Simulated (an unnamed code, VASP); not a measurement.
# Two plane-wave programs on NaTa3O2

```
Na Ta O
1.0
     3.10705    0.00000    0.00000
    -1.55352    2.69078    0.00000
     0.00000    0.00000    9.80426
Na Ta O
1 3 2
Cartesian
  0.0000 0.0000 4.9021
  0.0000 0.0000 0.0000
  1.5535 0.8969 7.5303
  0.0000 1.7939 2.2740
  1.5535 0.8969 3.5018
  0.0000 1.7939 6.3025
```

Change from the starting cell: species swapped into the Ba2ClF3 type (P-3m1, No. 164).

Alike in both runs: task single point; functional PBE; k mesh 6 × 6 × 2; occupations gaussian, width 0.1 eV; no spin polarisation.

```csv
,VASP,unnamed code
version,VASP 6.6.1,unnamed code
potentials or method,"VASP PAW PBE potentials, release 64 (Na_pv, Ta_pv, O)","scalar-relativistic, plane waves, PAW"
plane-wave cutoff (eV),600,420
valence electrons in the cell,52,60
```

VASP gave:

```
gap on the k mesh at the Fermi level (eV)                     : none
pressure (GPa)                                                : 2.3
traceless stress, the component that is largest in VASP (GPa) : 11.20
rms of the force components (eV/Å)                            : 0.119
```

Task: Which values does the unnamed code return?

Result: gap on the k mesh at the Fermi level (eV): none; pressure (GPa): 2.1; traceless stress, the component that is largest in VASP (GPa): 11.27; rms of the force components (eV/Å): 0.118.

Atom by atom the forces differ by 0.019 eV/Å (rms over components). A gap of «none» marks a metal or a gap that the smearing closes. VASP's potentials hold 52 valence electrons a cell and the unnamed code's 60, so a difference there can come from the potentials and not from the codes.

The k mesh is coarse, so the values compare programs but aren't converged. Neither program's run includes spin-orbit coupling.

Run times:

- unnamed code: 6.4 s of wall time on 1 thread of an Intel Xeon at 2.5 GHz (Skylake/Cascade Lake), started by `dft run input.yaml --threads 1 --pin off --max-ram 2560MiB --backend cpu --events-out ev --progress --plain --runs-dir out`.

Each time is that of a single run on a host shared with other jobs, which can slow it. A run may also have computed things that aren't shown. The unnamed code was a development build. These times show the scale of the cost.
